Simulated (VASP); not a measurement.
# TiO2 (P4_2/mnm) in VASP: further runs

The runs below take TiO2 through electric field gradients, with PBE.

All numbers are computed with VASP 6.6.1; they aren't measurements. Logs are shortened: lines on timing, memory, paths and dates and some standing lists are left out, and cuts for length are marked.

## 1. The cell of the first run

The structure is tetragonal, space group P4_2/mnm (No. 136). Conventional cell: a = 4.654 Å, b = 4.654 Å, c = 2.998 Å, α = 90.00°, β = 90.00°, γ = 90.00°. Within 2.6 Å of Ti (site symmetry mmm) lie 6 O at 1.97 to 2.01 Å. O (site symmetry m2m) has 3 Ti at 1.97 to 2.01 Å and 1 O at 2.55 Å within 2.6 Å.

## 2. Electric field gradients, PBE (10.82 Å³/atom)

INCAR

```
SYSTEM = TiO2
ALGO = Normal ; EDIFF = 1E-8
ENCUT = 520 ; GGA = PE
ISIF = 2 ; ISMEAR = -1
LASPH = .TRUE. ; LCHARG = .FALSE.
LEFG = .TRUE. ; LREAL = .FALSE.
LWAVE = .FALSE. ; NBANDS = 33
NELM = 60 ; PREC = Accurate
SIGMA = 0.05
```

KPOINTS

```
k-points
0
G
  7 7 10
  0 0 0
```

POSCAR

```
TiO2
1.0
    4.6544543012      0.0000000000      0.0000000000
    0.0000000000      4.6544543012      0.0000000000
    0.0000000000      0.0000000000      2.9979386759
Ti O
2 4
Direct
    0.0000000000      0.0000000000      0.0000000000
    0.5000000000      0.5000000000      0.5000000000
    0.3060000000      0.3060000000      0.0000000000
    0.1940000000      0.8060000000      0.5000000000
    0.6940000000      0.6940000000      0.0000000000
    0.8060000000      0.1940000000      0.5000000000
```

Potentials or basis: VASP PAW PBE potentials, release 64 (Ti_sv, O).

Started as:

```console
$ cat potpaw_PBE.64/Ti_sv/POTCAR potpaw_PBE.64/O/POTCAR > POTCAR
$ mpirun -np 1 vasp_std > vasp.out
```

OUTCAR:

```text
SYSTEM = TiO2
   EDIFF = 1E-8
   ENCUT = 520
   GGA = PE
   ISIF = 2
   ISMEAR = -1
   LASPH = .TRUE.
   LREAL = .FALSE.
   NELM = 60
   PREC = Accurate

 ion  position               nearest neighbor table
   1  0.000  0.000  0.000-   4 1.97   6 1.97   4 1.97   6 1.97   5 2.01   3 2.01
   2  0.500  0.500  0.500-   3 1.97   5 1.97   3 1.97   5 1.97   4 2.01   6 2.01
   3  0.306  0.306  0.000-   2 1.97   2 1.97   1 2.01
   4  0.194  0.806  0.500-   1 1.97   1 1.97   2 2.01
   5  0.694  0.694  0.000-   2 1.97   2 1.97   1 2.01
   6  0.806  0.194  0.500-   1 1.97   1 1.97   2 2.01

  LATTYP: Found a simple tetragonal cell.
 ALAT       =     4.6544543012
 C/A-ratio  =     0.6441010013

  Lattice vectors:

 A1 = (   4.6544543012,   0.0000000000,   0.0000000000)
 A2 = (   0.0000000000,   4.6544543012,   0.0000000000)
 A3 = (   0.0000000000,   0.0000000000,   2.9979386759)

Analysis of symmetry for initial positions (statically):
=====================================================================
 Subroutine PRICEL returns:
 Original cell was already a primitive cell.

 Routine SETGRP: Setting up the symmetry group for a
 simple tetragonal supercell.

 Subroutine GETGRP returns: Found 16 space group operations
 (whereof  8 operations were pure point group operations)
 out of a pool of 16 trial point group operations.

The static configuration has the point symmetry D_2h.
 The point group associated with its full space group is D_4h.

Analysis of symmetry for dynamics (positions and initial velocities):
=====================================================================
 Subroutine PRICEL returns:
 Original cell was already a primitive cell.

 Routine SETGRP: Setting up the symmetry group for a
 simple tetragonal supercell.

 Subroutine GETGRP returns: Found 16 space group operations
 (whereof  8 operations were pure point group operations)
 out of a pool of 16 trial point group operations.

The dynamic configuration has the point symmetry D_2h.
 The point group associated with its full space group is D_4h.

 Subroutine INISYM returns: Found 16 space group operations
 (whereof  8 operations are pure point group operations),
 and found     1 'primitive' translations

----------------------------------------------------------------------------------------

                                     Primitive cell

  volume of cell :      64.9472

  direct lattice vectors                    reciprocal lattice vectors
     4.654454301  0.000000000  0.000000000     0.214847958  0.000000000  0.000000000
     0.000000000  4.654454301  0.000000000     0.000000000  0.214847958  0.000000000
     0.000000000  0.000000000  2.997938676     0.000000000  0.000000000  0.333562527

  length of vectors
     4.654454301  4.654454301  2.997938676     0.214847958  0.214847958  0.333562527

  position of ions in fractional coordinates (direct lattice)
     0.000000000  0.000000000  0.000000000
     0.500000000  0.500000000  0.500000000
     0.306000000  0.306000000  0.000000000
     0.194000000  0.806000000  0.500000000
     0.694000000  0.694000000  0.000000000
     0.806000000  0.194000000  0.500000000

  ion indices of the primitive-cell ions
   primitive index   ion index
                 1           1
                 2           2
                 3           3
                 4           4
                 5           5
                 6           6

----------------------------------------------------------------------------------------

 KPOINTS: k-points

Automatic generation of k-mesh.
 Grid dimensions read from file:
 generate k-points for:    7    7   10

 Generating k-lattice:

  Cartesian coordinates                     Fractional coordinates (reciprocal lattice)
     0.030692565  0.000000000  0.000000000     0.142857143  0.000000000  0.000000000
     0.000000000  0.030692565  0.000000000     0.000000000  0.142857143  0.000000000
     0.000000000  0.000000000  0.033356253     0.000000000  0.000000000  0.100000000

  Length of vectors
     0.030692565  0.030692565  0.033356253

  Shift w.r.t. Gamma in fractional coordinates (k-lattice)
     0.000000000  0.000000000  0.000000000

 Subroutine IBZKPT returns following result:
 ===========================================

 Found     60 irreducible k-points:

 Following reciprocal coordinates:
            Coordinates               Weight
  0.000000  0.000000  0.000000      1.000000
  0.142857  0.000000  0.000000      4.000000
  0.285714  0.000000  0.000000      4.000000
  0.428571  0.000000  0.000000      4.000000
  0.142857  0.142857  0.000000      4.000000
  0.285714  0.142857  0.000000      8.000000
[... 16 lines left out ...]
  0.285714  0.000000  0.200000      8.000000
  0.428571  0.000000  0.200000      8.000000
 [... further k-points ...]
   k-points           NKPTS =     60   k-points in BZ     NKDIM =     60   number of bands    NBANDS=     33
   number of dos      NEDOS =    301   number of ions     NIONS =      6
   total plane-waves  NPLWV =  31104
   dimension x,y,z NGX =    36 NGY =   36 NGZ =   24
   dimension x,y,z NGXF=    72 NGYF=   72 NGZF=   48
   ions per type =               2   4
   NGX,Y,Z   is equivalent  to a cutoff of  12.86, 12.86, 13.31 a.u.
   NGXF,Y,Z  is equivalent  to a cutoff of  25.72, 25.72, 26.62 a.u.
 SYSTEM =  TiO2
   PREC   = accura    normal or accurate (medium, high low for compatibility)
   ISTART =      0    job   : 0-new  1-cont  2-samecut
   ICHARG =      2    charge: 1-file 2-atom 10-const
   ISPIN  =      1    spin polarized calculation?
   LNONCOLLINEAR =      F non collinear calculations
   LSORBIT =      F    spin-orbit coupling
   LASPH  =      T    aspherical Exc in radial PAW
   ENCUT  =  520.0 eV  38.22 Ry    6.18 a.u.   8.65  8.65  5.57*2*pi/ulx,y,z
   NELM   =     60;   NELMIN=  2; NELMDL= -5     # of ELM steps
   EDIFF  = 0.1E-07   stopping-criterion for ELM
   LREAL  =      F    real-space projection
   EDIFFG = 0.1E-06   stopping-criterion for IOM
   NSW    =      0    number of steps for IOM
   IBRION =     -1    ionic relax: 0-MD 1-quasi-New 2-CG
   NFREE  =      0    steps in history (QN), initial steepest desc. (CG)
   ISIF   =      2    stress and relaxation
   ISYM   =      2    0-nonsym 1-usesym 2-fastsym
   POTIM  = 0.5000    time-step for ionic-motion
   TEBEG  =    0.0;   TEEND  =   0.0 temperature during run
   PSTRESS=    0.0 pullay stress
   NELECT =      48.0000    total number of electrons
   NUPDOWN=      -1.0000    fix difference up-down
   EMIN   =  10.00;   EMAX   =-10.00  energy-range for DOS
   EFERMI =   0.00;   METHOD = LEGACY
   ISMEAR =    -1;   SIGMA  =   0.05  broadening in eV -4-tet -1-fermi 0-gaus
   EFERMI_NEDOS =   21; number of points for ismear=-14 and -15
   IALGO  =     38    algorithm
   IMIX   =      4    mixing-type and parameters
     AMIX     =   0.40;   BMIX     =  1.00
     AMIX_MAG =   1.60;   BMIX_MAG =  1.00
  volume/ion in A,a.u.               =      10.82        73.05
  Fermi-wavevector in a.u.,A,eV,Ry     =   1.480137  2.797053 29.807705  2.190805
  Thomas-Fermi vector in A             =   2.594208
   LORBIT       =      0    0 simple, 1 ext, 2 COOP (PROOUT), +10 PAW based schemes
   GGA     = PE    functional components
   LHFCALC =     F    Hartree Fock is set to
   AEXX    =    0.0000 exact exchange contribution
   IVDW    =     0    specifies the selected vdW correction
   LEPSILON=     F    determine dielectric tensor
   LRPA    =     F    only Hartree local field effects (RPA)
 non-spin polarized calculation
  energy-cutoff  :      520.00
  volume of cell :       64.95
 maximum number of plane-waves:      1787
 NGX is ok and might be reduce to    36

 number of electron      48.0000020 magnetization

 Free energy of the ion-electron system (eV)
  ---------------------------------------------------
  ext. energy  EPLUGINS =         0.00000000
  ---------------------------------------------------
  free energy    TOTEN  =       -53.66584511 eV

  energy without entropy =      -53.66584511  energy(sigma->0) =      -53.66584511

 E-fermi :   5.3128     XC(G=0): -11.2004

 val. band max:        4.4298177054   @ k =   0.0000   0.0000   0.0000
 cond. band min:       6.2404451264   @ k =   0.0000   0.0000   0.0000
 fundamental gap:      1.8106274210
 Fermi energy:         5.3128026895

 k-point     1 :       0.0000    0.0000    0.0000
  band No.  band energies     occupation
      1     -52.5991      2.00000
      2     -52.5854      2.00000
      3     -28.8726      2.00000
      4     -28.8726      2.00000
      5     -28.7308      2.00000
      6     -28.7308      2.00000
[... 25 lines left out ...]
     32      10.7684      0.00000
     33      10.7684      0.00000

 k-point     2 :       0.1429    0.0000    0.0000
  band No.  band energies     occupation
      1     -52.5984      2.00000
      2     -52.5860      2.00000
      3     -28.8673      2.00000
      4     -28.8668      2.00000
      5     -28.7371      2.00000
      6     -28.7366      2.00000
[... 25 lines left out ...]
     32      10.7057      0.00000
     33      10.7192      0.00000
[... 754 lines left out ...]
     32       9.7787      0.00000
     33      10.2410      0.00000

 k-point    24 :       0.4286    0.0000    0.2000
  band No.  band energies     occupation
      1     -52.5818      2.00000
      2     -52.5793      2.00000
      3     -28.8404      2.00000
      4     -28.8316      2.00000
      5     -28.8039      2.00000
      6     -28.7964      2.00000
[... 25 lines left out ...]
     32       9.5450      0.00000
     33      10.4319      0.00000

 [... further k-points ...]
[... 5 lines left out ...]
  --------------------------------------------------------------------------------------
  -------------------------------------------------------------------------------------
  Total       -0.8139704     -0.8139704     -2.0192479      0.0000000      0.0000000      0.0000000
  in kB      -20.0797773    -20.0797773    -49.8126830      0.0000000      0.0000000      0.0000000
  external PRESSURE =     -29.9907459 kB  Pullay stress =       0.0000000 kB

 VOLUME and BASIS-vectors are now :
 -----------------------------------------------------------------------------
  energy-cutoff  :      520.00
  volume of cell :       64.95
      direct lattice vectors                 reciprocal lattice vectors
     4.654454301  0.000000000  0.000000000     0.214847958  0.000000000  0.000000000
     0.000000000  4.654454301  0.000000000     0.000000000  0.214847958  0.000000000
     0.000000000  0.000000000  2.997938676     0.000000000  0.000000000  0.333562527

 POSITION                                       TOTAL-FORCE (eV/Angst)
 -----------------------------------------------------------------------------------
      0.00000      0.00000      0.00000         0.000000      0.000000      0.000000
      2.32723      2.32723      1.49897         0.000000      0.000000      0.000000
      1.42426      1.42426      0.00000        -0.038735     -0.038735      0.000000
      0.90296      3.75149      1.49897         0.038735     -0.038735      0.000000
      3.23019      3.23019      0.00000         0.038735      0.038735      0.000000
      3.75149      0.90296      1.49897        -0.038735      0.038735      0.000000
 -----------------------------------------------------------------------------------
    total drift:                               -0.000000      0.000000      0.000000

  FREE ENERGIE OF THE ION-ELECTRON SYSTEM (eV)
  ---------------------------------------------------
  free  energy   TOTEN  =       -53.6658451076 eV

  energy  without entropy=      -53.6658451067  energy(sigma->0) =      -53.66584511

 Electric field gradients (V/A^2)
---------------------------------------------------------------------
 ion       V_xx      V_yy      V_zz      V_xy      V_xz      V_yz
---------------------------------------------------------------------
   1      12.125    12.125   -24.250     6.144    -0.000    -0.000
   2      12.125    12.125   -24.250    -6.144    -0.000     0.000
   3       0.636     0.636    -1.272    23.323     0.000    -0.000
   4       0.636     0.636    -1.272   -23.323    -0.000    -0.000
   5       0.636     0.636    -1.272    23.323    -0.000    -0.000
   6       0.636     0.636    -1.272   -23.323     0.000    -0.000
---------------------------------------------------------------------

 Electric field gradients after diagonalization (V/A^2)
 (convention: |V_zz| > |V_xx| > |V_yy|)
----------------------------------------------------------------------
 ion       V_xx      V_yy      V_zz     asymmetry (V_yy - V_xx)/ V_zz
----------------------------------------------------------------------
   1      18.269     5.981   -24.250       0.507
   2      18.269     5.981   -24.250       0.507
   3     -22.687    -1.272    23.959       0.894
   4     -22.687    -1.272    23.959       0.894
   5     -22.687    -1.272    23.959       0.894
   6     -22.687    -1.272    23.959       0.894
----------------------------------------------------------------------

           NMR quadrupolar parameters

 Cq : quadrupolar parameter    Cq=e*Q*V_zz/h
 eta: asymmetry parameters     (V_yy - V_xx)/ V_zz
 Q  : nuclear electric quadrupole moment in mb (millibarn)
----------------------------------------------------------------------
 ion       Cq(MHz)       eta       Q (mb)
----------------------------------------------------------------------
   1      -0.059       0.507       1.000
   2      -0.059       0.507       1.000
   3       0.058       0.894       1.000
   4       0.058       0.894       1.000
   5       0.058       0.894       1.000
   6       0.058       0.894       1.000
----------------------------------------------------------------------
```

Wall time 2.9 min (1 thread of Oxide Virtual Turin-like, shared host); peak memory 0.2 GiB.

What came out:

| Quantity | Value |
| --- | --- |
| Free energy | -53.6658 eV |
| Pressure | -3.0 GPa |
| Largest force | 0.055 eV/Å |
| Band gap on the k mesh | 1.81 eV |
| Largest electric field gradient by atom | Ti -24.2; O +24.0 V/Å² |

Forces in eV/Å, atoms in the order of the input:
```
Ti   0.000  0.000  0.000
Ti   0.000  0.000  0.000
O   -0.039 -0.039  0.000
O    0.039 -0.039  0.000
O    0.039  0.039  0.000
O   -0.039  0.039  0.000
```

Levels at points of the mesh, in eV from the valence-band top:
| k point | band 20 | band 21 | band 22 | band 23 | band 24 | band 25 | band 26 | band 27 | band 28 | band 29 |
| --- | --- | --- | --- | --- | --- | --- | --- | --- | --- | --- |
| (0.00, 0.00, 0.00) | -1.93 | -0.70 | -0.42 | -0.42 | 0.00 | 1.81 | 2.12 | 2.32 | 2.38 | 2.38 |
| (0.00, 0.00, 0.50) | -2.66 | -2.19 | -2.19 | -1.39 | -1.39 | 2.80 | 2.80 | 2.99 | 2.99 | 3.52 |

Electric field gradients, principal values (V/Å²):
```
atom   least   middle  greatest (by size)
1 Ti   5.981   18.269             -24.250
2 Ti   5.981   18.269             -24.250
 3 O  -1.272  -22.687              23.959
 4 O  -1.272  -22.687              23.959
 5 O  -1.272  -22.687              23.959
 6 O  -1.272  -22.687              23.959
```

Caveat: without QUAD_EFG the Cq values of the log hold for a quadrupole moment of 1 mb, not for the nuclei. A k mesh can miss the band edges.

(Part 1 of 2 ends here.)
